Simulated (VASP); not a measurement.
The system is Dy3TaF2.

```
Dy Ta F
1.0
     5.29849    0.00000    0.00000
    -2.64924    4.58862    0.00000
     0.00000    0.00000    5.79211
Dy Ta F
3 1 2
Direct
  0.66667 0.33333 0.50000
  0.00000 0.00000 0.00000
  0.00000 0.00000 0.50000
  0.66667 0.33333 0.00000
  0.33333 0.66667 0.27513
  0.33333 0.66667 0.72487
```

The cell was built from a structure type or drawn by symmetry, and may not be a known phase.

```yaml
Program: VASP 6.6.1
Task: relaxation of cell and atoms
Functional: PBE
Potentials_or_basis: VASP PAW PBE potentials, release 64 (Dy_3, Ta_pv, F), 4f in core
Cutoff: 600 eV
k_mesh: 6 × 6 × 4
Occupations: gaussian, width 0.1 eV
Spin: no spin polarisation
```

At the start: pressure 0.5 GPa; volume 23.47 Å³/atom.

Q: How do energy, volume and symmetry change on relaxing?

A: Over 6 steps the energy falls by 4.9 meV/atom and the volume is 23.50 Å³/atom (+0.1 %); space group P-6m2 (No. 187, to 0.1 Å) before and after.

Step by step:
| step | energy change (eV) | largest force (eV/Å) | pressure (GPa) | volume (Å³) |
| --- | --- | --- | --- | --- |
| 1 | 0.0000 | 0.0169 | 0.47 | 140.82 |
| 2 | -0.0273 | 0.0942 | -0.03 | 142.20 |
| 3 | -0.0273 | 0.0959 | -0.05 | 142.23 |
| 4 | -0.0281 | 0.0842 | -0.02 | 142.11 |
| 5 | -0.0299 | 0.0473 | 0.07 | 141.74 |
| 6 | -0.0295 | 0.0348 | 0.24 | 141.00 |

Final structure:
```
Dy Ta F
1.0
     5.24677    0.00000    0.00000
    -2.62338    4.54383    0.00000
     0.00000    0.00000    5.91447
Dy Ta F
3 1 2
Direct
  0.66667 0.33333 0.50000
  0.00000 0.00000 0.00000
  0.00000 0.00000 0.50000
  0.66667 0.33333 0.00000
  0.33333 0.66667 0.28317
  0.33333 0.66667 0.71683
```

Caveat: the run has no spin polarisation.

Cost: the PBE cell relaxation behind this (6 atoms in its input) needed 4.9 min on one MPI rank of Intel Xeon 6975P-C (Granite Rapids). Command: `mpirun -np 1 vasp_std > vasp.out`. The host was shared with other jobs, which can slow a run.
